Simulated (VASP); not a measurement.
# GaN (Imm2) in VASP: further runs, part 2 of 2

VASP 6.6.1. Earlier steps stand in the parts before.

## 4. Single point, PBE (strain +0.1312 x Voigt [0, 0, 0, 0, 0, 1])

Input file INCAR:

```
SYSTEM = GaN
PREC = Accurate
ENCUT = 520
EDIFF = 1E-6
ISMEAR = 0
SIGMA = 0.05
LREAL = .FALSE.
LASPH = .TRUE.
NELM = 80
ALGO = Normal
ISIF = 2
LWAVE = .FALSE.
LCHARG = .FALSE.
GGA = PE
NBANDS = 16
```

Input file KPOINTS:

```
Automatic mesh
0
G
  10 10 10
  0 0 0
```

Input file POSCAR:

```
GaN
1.0
    0.1478296399      2.2535006075      2.2535006075
    2.2535006075      0.1478296399      2.2535006075
    2.4013302474      2.4013302474      0.0000000000
Ga N
1 1
Direct
    0.0000000000      0.0000000000      0.0000000000
    0.7500000000      0.7500000000      0.7500000000
```

Potentials or basis: VASP PAW PBE potentials, release 64 (Ga_d, N).

On the command line:

```sh
$ cat potpaw_PBE.64/Ga_d/POTCAR potpaw_PBE.64/N/POTCAR > POTCAR
$ mpirun -np 1 vasp_std > vasp.out
```

OUTCAR:

```text
SYSTEM = GaN
   PREC = Accurate
   ENCUT = 520
   EDIFF = 1E-6
   ISMEAR = 0
   LREAL = .FALSE.
   LASPH = .TRUE.
   NELM = 80
   ISIF = 2
   GGA = PE

 ion  position               nearest neighbor table
   1  0.000  0.000  0.000-   2 1.87   2 1.87   2 2.04   2 2.04
   2  0.750  0.750  0.750-   1 1.87   1 1.87   1 2.04   1 2.04

  LATTYP: Found a body centered orthorhombic cell.
 ALAT       =     2.9778684403
 B/A-ratio  =     1.1404109590
 C/A-ratio  =     1.5134991036

  Lattice vectors:

 A1 = (   2.2535006075,   0.1478296399,  -2.2535006075)
 A2 = (  -2.2535006075,  -0.1478296399,  -2.2535006075)
 A3 = (   0.1478296399,   2.2535006075,   2.2535006075)

Analysis of symmetry for initial positions (statically):
=====================================================================
 Subroutine PRICEL returns:
 Original cell was already a primitive cell.

 Routine SETGRP: Setting up the symmetry group for a
 body centered orthorhombic supercell.

 Subroutine GETGRP returns: Found  4 space group operations
 (whereof  4 operations were pure point group operations)
 out of a pool of  8 trial point group operations.

The static configuration has the point symmetry C_2v.

Analysis of symmetry for dynamics (positions and initial velocities):
=====================================================================
 Subroutine PRICEL returns:
 Original cell was already a primitive cell.

 Routine SETGRP: Setting up the symmetry group for a
 body centered orthorhombic supercell.

 Subroutine GETGRP returns: Found  4 space group operations
 (whereof  4 operations were pure point group operations)
 out of a pool of  8 trial point group operations.

The dynamic configuration has the point symmetry C_2v.

 Subroutine INISYM returns: Found  4 space group operations
 (whereof  4 operations are pure point group operations),
 and found     1 'primitive' translations

[... 104 lines left out ...]
   PSTRESS=    0.0 pullay stress
   NELECT =      18.0000    total number of electrons
   NUPDOWN=      -1.0000    fix difference up-down
   EMIN   =  10.00;   EMAX   =-10.00  energy-range for DOS
   EFERMI =   0.00;   METHOD = LEGACY
   ISMEAR =     0;   SIGMA  =   0.05  broadening in eV -4-tet -1-fermi 0-gaus
   EFERMI_NEDOS =   21; number of points for ismear=-14 and -15
   IALGO  =     38    algorithm
   IMIX   =      4    mixing-type and parameters
     AMIX     =   0.40;   BMIX     =  1.00
     AMIX_MAG =   1.60;   BMIX_MAG =  1.00
  volume/ion in A,a.u.               =      11.39        76.89
  Fermi-wavevector in a.u.,A,eV,Ry     =   1.513291  2.859704 31.157997  2.290048
  Thomas-Fermi vector in A             =   2.623101
   LORBIT       =      0    0 simple, 1 ext, 2 COOP (PROOUT), +10 PAW based schemes
   GGA     = PE    functional components
   LHFCALC =     F    Hartree Fock is set to
   AEXX    =    0.0000 exact exchange contribution
   IVDW    =     0    specifies the selected vdW correction
   LEPSILON=     F    determine dielectric tensor
   LRPA    =     F    only Hartree local field effects (RPA)
 non-spin polarized calculation
 Gauss-broadening in eV      SIGMA  =   0.05
  energy-cutoff  :      520.00
  volume of cell :       22.79
 maximum number of plane-waves:       634
   NGX = 11   NGY = 11   NGZ = 13

 number of electron      18.0000000 magnetization

 Free energy of the ion-electron system (eV)
  ---------------------------------------------------
  ext. energy  EPLUGINS =         0.00000000
  ---------------------------------------------------
  free energy    TOTEN  =       -11.90038366 eV

  energy without entropy =      -11.90038366  energy(sigma->0) =      -11.90038366

 E-fermi :   5.8794     XC(G=0): -11.6859

 val. band max:        5.6390453400   @ k =   0.0000   0.0000   0.0000
 cond. band min:       6.7855629682   @ k =   0.0000   0.0000   0.0000
 fundamental gap:      1.1465176281
 Fermi energy:         5.8794136830

 k-point     1 :       0.0000    0.0000    0.0000
  band No.  band energies     occupation
      1     -10.7256      2.00000
      2      -8.1539      2.00000
      3      -8.1415      2.00000
      4      -8.1410      2.00000
      5      -7.8203      2.00000
      6      -7.8142      2.00000
[... 433 lines left out ...]
      3      -7.9728      2.00000
      4      -7.8794      2.00000
      5      -7.7571      2.00000
      6      -6.8784      2.00000
[... 8 lines left out ...]
     15      27.5681      0.00000
     16      28.0884      0.00000

 [... further k-points ...]
[... 5 lines left out ...]
  --------------------------------------------------------------------------------------
  -------------------------------------------------------------------------------------
  Total        1.4461547      1.4461547      1.1698835     -3.6513642      0.0000000      0.0000000
  in kB      101.6705735    101.6705735     82.2475760   -256.7057870      0.0000000      0.0000000
  external PRESSURE =      95.1962410 kB  Pullay stress =       0.0000000 kB

 VOLUME and BASIS-vectors are now :
 -----------------------------------------------------------------------------
  energy-cutoff  :      520.00
  volume of cell :       22.79
      direct lattice vectors                 reciprocal lattice vectors
     0.147829640  2.253500607  2.253500607    -0.237454003  0.237454003  0.221877020
     2.253500607  0.147829640  2.253500607     0.237454003 -0.237454003  0.221877020
     2.401330247  2.401330247  0.000000000     0.208217924  0.208217924 -0.221877020

 POSITION                                       TOTAL-FORCE (eV/Angst)
 -----------------------------------------------------------------------------------
      0.00000      0.00000      0.00000        -0.000000     -0.000000     -1.187366
      3.60200      3.60200      3.38025         0.000000      0.000000      1.187366
 -----------------------------------------------------------------------------------
    total drift:                               -0.000000     -0.000000      0.000075

  FREE ENERGIE OF THE ION-ELECTRON SYSTEM (eV)
  ---------------------------------------------------
  free  energy   TOTEN  =       -11.9003836606 eV

  energy  without entropy=      -11.9003836606  energy(sigma->0) =      -11.90038366
```

OSZICAR:

```text
N       E                     dE             d eps       ncg     rms          rms(c)
DAV:   1     0.800363721312E+02    0.80036E+02   -0.94173E+03  6208   0.203E+03
DAV:   2    -0.832186472138E+01   -0.88358E+02   -0.82399E+02  6152   0.327E+02
DAV:   3    -0.139175423670E+02   -0.55957E+01   -0.55720E+01  6456   0.696E+01
DAV:   4    -0.139798594790E+02   -0.62317E-01   -0.62310E-01  6984   0.784E+00
DAV:   5    -0.139806921875E+02   -0.83271E-03   -0.83270E-03  6592   0.805E-01    0.785E+00
DAV:   6    -0.119026222628E+02    0.20781E+01   -0.50796E+00  8296   0.411E+01    0.272E+00
DAV:   7    -0.119094344947E+02   -0.68122E-02   -0.33847E-01  6120   0.679E+00    0.180E+00
DAV:   8    -0.119039122494E+02    0.55222E-02   -0.60003E-02  6488   0.326E+00    0.721E-01
DAV:   9    -0.119001169784E+02    0.37953E-02   -0.13660E-02  8328   0.265E+00    0.201E-01
DAV:  10    -0.119004506626E+02   -0.33368E-03   -0.13909E-03  6344   0.481E-01    0.872E-02
DAV:  11    -0.119003796199E+02    0.71043E-04   -0.19577E-04  8152   0.207E-01    0.906E-03
DAV:  12    -0.119003837767E+02   -0.41567E-05   -0.20594E-05  6400   0.471E-02    0.648E-03
DAV:  13    -0.119003836606E+02    0.11605E-06   -0.60550E-07  4848   0.178E-02
   1 F= -.11900384E+02 E0= -.11900384E+02  d E =-.259127E-14
```

stdout:

```text
POSCAR found type information on POSCAR GaN
 POSCAR found :  2 types and       2 ions
 scaLAPACK will be used
 LDA part: xc-table for (Slater+PW92), standard interpolation
 POSCAR, INCAR and KPOINTS ok, starting setup
 FFT: planning ... GRIDC
 FFT: planning ... GRID_SOFT
 FFT: planning ... GRID
 WAVECAR not read
 entering main loop
```

Run time: 44 s. Hardware: 1 thread of Intel Xeon 6975P-C, shared host; peak memory 0.19 GiB.

What came out:

```
Free energy            : -11.9004 eV
Pressure               : 9.5 GPa
Largest force          : 1.187 eV/Å
Band gap on the k mesh : 1.15 eV, direct
```

Forces on the atoms (eV/Å):
```
Ga   0.000  0.000 -1.187
N    0.000  0.000  1.187
```

Caveat: the cell differs from its parent crystal (strain +0.1312 x Voigt [0, 0, 0, 0, 0, 1]); forces of over 1 eV/Å act on the atoms, so gaps and moduli don't describe the material at rest.

## 5. Single point, PBE (strain +0.0937 x Voigt [0, 0, 0, 0, 0, 1])

Input file INCAR:

```
PREC = Accurate
ENCUT = 520
EDIFF = 1E-6
ISMEAR = 0
SIGMA = 0.05
LREAL = False
LASPH = True
NELM = 100
ALGO = Normal
ISIF = 2
LWAVE = False
LCHARG = False
GGA = PE
NBANDS = 16
```

Input file KPOINTS:

```
regular mesh
0
Gamma
  10 10 10
```

Input file POSCAR:

```
GaN
1.0
    0.1055765035      2.2535006075      2.2535006075
    2.2535006075      0.1055765035      2.2535006075
    2.3590771110      2.3590771110      0.0000000000
Ga N
1 1
Direct
    0.0000000000      0.0000000000      0.0000000000
    0.7500000000      0.7500000000      0.7500000000
```

Potentials or basis: VASP PAW PBE potentials, release 64 (Ga_d, N).

On the command line:

```sh
$ cat potpaw_PBE.64/Ga_d/POTCAR potpaw_PBE.64/N/POTCAR > POTCAR
$ mpirun -np 1 vasp_std > vasp.out
```

OUTCAR:

```text
PREC = Accurate
   ENCUT = 520
   EDIFF = 1E-6
   ISMEAR = 0
   LREAL = False
   LASPH = True
   NELM = 100
   ISIF = 2
   GGA = PE

 ion  position               nearest neighbor table
   1  0.000  0.000  0.000-   2 1.89   2 1.89   2 2.01   2 2.01
   2  0.750  0.750  0.750-   1 1.89   1 1.89   1 2.01   1 2.01

  LATTYP: Found a body centered orthorhombic cell.
 ALAT       =     3.0376233988
 B/A-ratio  =     1.0983056183
 C/A-ratio  =     1.4837261317

  Lattice vectors:

 A1 = (   2.2535006075,   0.1055765035,  -2.2535006075)
 A2 = (  -2.2535006075,  -0.1055765035,  -2.2535006075)
 A3 = (   0.1055765035,   2.2535006075,   2.2535006075)

Analysis of symmetry for initial positions (statically):
=====================================================================
 Subroutine PRICEL returns:
 Original cell was already a primitive cell.

 Routine SETGRP: Setting up the symmetry group for a
 body centered orthorhombic supercell.

 Subroutine GETGRP returns: Found  4 space group operations
 (whereof  4 operations were pure point group operations)
 out of a pool of  8 trial point group operations.

The static configuration has the point symmetry C_2v.

Analysis of symmetry for dynamics (positions and initial velocities):
=====================================================================
 Subroutine PRICEL returns:
 Original cell was already a primitive cell.

 Routine SETGRP: Setting up the symmetry group for a
 body centered orthorhombic supercell.

 Subroutine GETGRP returns: Found  4 space group operations
 (whereof  4 operations were pure point group operations)
 out of a pool of  8 trial point group operations.

The dynamic configuration has the point symmetry C_2v.

 Subroutine INISYM returns: Found  4 space group operations
 (whereof  4 operations are pure point group operations),
 and found     1 'primitive' translations

[... 106 lines left out ...]
   NUPDOWN=      -1.0000    fix difference up-down
   EMIN   =  10.00;   EMAX   =-10.00  energy-range for DOS
   EFERMI =   0.00;   METHOD = LEGACY
   ISMEAR =     0;   SIGMA  =   0.05  broadening in eV -4-tet -1-fermi 0-gaus
   EFERMI_NEDOS =   21; number of points for ismear=-14 and -15
   IALGO  =     38    algorithm
   IMIX   =      4    mixing-type and parameters
     AMIX     =   0.40;   BMIX     =  1.00
     AMIX_MAG =   1.60;   BMIX_MAG =  1.00
  volume/ion in A,a.u.               =      11.42        77.06
  Fermi-wavevector in a.u.,A,eV,Ry     =   1.512224  2.857689 31.114088  2.286821
  Thomas-Fermi vector in A             =   2.622177
   LORBIT       =      0    0 simple, 1 ext, 2 COOP (PROOUT), +10 PAW based schemes
   GGA     = PE    functional components
   LHFCALC =     F    Hartree Fock is set to
   AEXX    =    0.0000 exact exchange contribution
   IVDW    =     0    specifies the selected vdW correction
   LEPSILON=     F    determine dielectric tensor
   LRPA    =     F    only Hartree local field effects (RPA)
 non-spin polarized calculation
 Gauss-broadening in eV      SIGMA  =   0.05
  energy-cutoff  :      520.00
  volume of cell :       22.84
 maximum number of plane-waves:       630
   NGX = 11   NGY = 11   NGZ = 13

 number of electron      17.9999993 magnetization

 Free energy of the ion-electron system (eV)
  ---------------------------------------------------
  ext. energy  EPLUGINS =         0.00000000
  ---------------------------------------------------
  free energy    TOTEN  =       -12.02034810 eV

  energy without entropy =      -12.02034810  energy(sigma->0) =      -12.02034810

 E-fermi :   5.8236     XC(G=0): -11.6766

 val. band max:        5.5135974804   @ k =   0.0000   0.0000   0.0000
 cond. band min:       6.8907777645   @ k =   0.0000   0.0000   0.0000
 fundamental gap:      1.3771802841
 Fermi energy:         5.8235698937

 k-point     1 :       0.0000    0.0000    0.0000
  band No.  band energies     occupation
      1     -10.6898      2.00000
      2      -8.1583      2.00000
      3      -8.1501      2.00000
      4      -8.1490      2.00000
      5      -7.8304      2.00000
      6      -7.8271      2.00000
[... 433 lines left out ...]
      3      -7.9647      2.00000
      4      -7.8975      2.00000
      5      -7.7683      2.00000
      6      -6.8932      2.00000
[... 8 lines left out ...]
     15      27.5614      0.00000
     16      27.8858      0.00000

 [... further k-points ...]
[... 5 lines left out ...]
  --------------------------------------------------------------------------------------
  -------------------------------------------------------------------------------------
  Total        1.0939522      1.0939522      0.9512903     -2.5869844      0.0000000      0.0000000
  in kB       76.7467825     76.7467825     66.7382653   -181.4912302      0.0000000      0.0000000
  external PRESSURE =      73.4106101 kB  Pullay stress =       0.0000000 kB

 VOLUME and BASIS-vectors are now :
 -----------------------------------------------------------------------------
  energy-cutoff  :      520.00
  volume of cell :       22.84
      direct lattice vectors                 reciprocal lattice vectors
     0.105576504  2.253500607  2.253500607    -0.232782899  0.232782899  0.221877020
     2.253500607  0.105576504  2.253500607     0.232782899 -0.232782899  0.221877020
     2.359077111  2.359077111  0.000000000     0.211947290  0.211947290 -0.221877020

 POSITION                                       TOTAL-FORCE (eV/Angst)
 -----------------------------------------------------------------------------------
      0.00000      0.00000      0.00000         0.000000      0.000000     -0.821508
      3.53862      3.53862      3.38025         0.000000     -0.000000      0.821508
 -----------------------------------------------------------------------------------
    total drift:                                0.000000      0.000000      0.000018

  FREE ENERGIE OF THE ION-ELECTRON SYSTEM (eV)
  ---------------------------------------------------
  free  energy   TOTEN  =       -12.0203481001 eV

  energy  without entropy=      -12.0203481001  energy(sigma->0) =      -12.02034810
```

OSZICAR:

```text
N       E                     dE             d eps       ncg     rms          rms(c)
DAV:   1     0.802569324449E+02    0.80257E+02   -0.94429E+03  6200   0.203E+03
DAV:   2    -0.837307807434E+01   -0.88630E+02   -0.82455E+02  6272   0.327E+02
DAV:   3    -0.139964593894E+02   -0.56234E+01   -0.56017E+01  6400   0.696E+01
DAV:   4    -0.140605882356E+02   -0.64129E-01   -0.64120E-01  6952   0.791E+00
DAV:   5    -0.140614358428E+02   -0.84761E-03   -0.84760E-03  6568   0.819E-01    0.779E+00
DAV:   6    -0.120211120160E+02    0.20403E+01   -0.49981E+00  8312   0.404E+01    0.270E+00
DAV:   7    -0.120286946633E+02   -0.75826E-02   -0.32874E-01  6072   0.669E+00    0.178E+00
DAV:   8    -0.120240634751E+02    0.46312E-02   -0.59035E-02  6240   0.326E+00    0.754E-01
DAV:   9    -0.120200788334E+02    0.39846E-02   -0.13922E-02  8376   0.268E+00    0.201E-01
DAV:  10    -0.120204247366E+02   -0.34590E-03   -0.14335E-03  6280   0.500E-01    0.931E-02
DAV:  11    -0.120203437059E+02    0.81031E-04   -0.22540E-04  8112   0.223E-01    0.856E-03
DAV:  12    -0.120203482447E+02   -0.45389E-05   -0.23729E-05  6344   0.482E-02    0.796E-03
DAV:  13    -0.120203481001E+02    0.14466E-06   -0.57538E-07  4848   0.160E-02
   1 F= -.12020348E+02 E0= -.12020348E+02  d E =-.574231E-21
```

Wall time 46 s (1 thread of Intel Xeon 6975P-C, shared host); peak memory 0.19 GiB.

Results:

| Property | Result |
| --- | --- |
| Free energy | -12.0203 eV |
| Pressure | 7.3 GPa |
| Largest force | 0.822 eV/Å |
| Band gap on the k mesh | 1.38 eV, direct |

Forces on the atoms (eV/Å):
```
Ga   0.000  0.000 -0.822
N    0.000  0.000  0.822
```

Caveat: the cell differs from its parent crystal (strain +0.0937 x Voigt [0, 0, 0, 0, 0, 1]).

## 6. Summary

| cell | gap on the mesh (eV) | pressure (GPa) | largest force (eV/Å) |
| --- | --- | --- | --- |
| a = 3.191, b = 3.191, c = 2.948 Å, angles 62.5, 62.5, 64.9°, 2 atoms | 1.01 | 10.9 | 1.38 |
| a = 3.189, b = 3.189, c = 3.366 Å, angles 58.1, 58.1, 56.3°, 2 atoms | 1.27 | 8.3 | 1.00 |
| a = 3.190, b = 3.190, c = 3.396 Å, angles 57.8, 57.8, 55.6°, 2 atoms | 1.15 | 9.5 | 1.19 |
| a = 3.189, b = 3.189, c = 3.336 Å, angles 58.5, 58.5, 56.9°, 2 atoms | 1.38 | 7.3 | 0.82 |

Alike in all rows: task single point; level PBE; potentials or basis VASP PAW PBE potentials, release 64 (Ga_d, N); no spin polarisation; k mesh 10 × 10 × 10; cutoff (eV) 520; smearing gaussian 0.05 eV.

Caveats: forces of over 1 eV/Å act on the atoms, so gaps and moduli don't describe the material at rest (some runs).

Absolute energies hang on the potentials; compare differences alone.
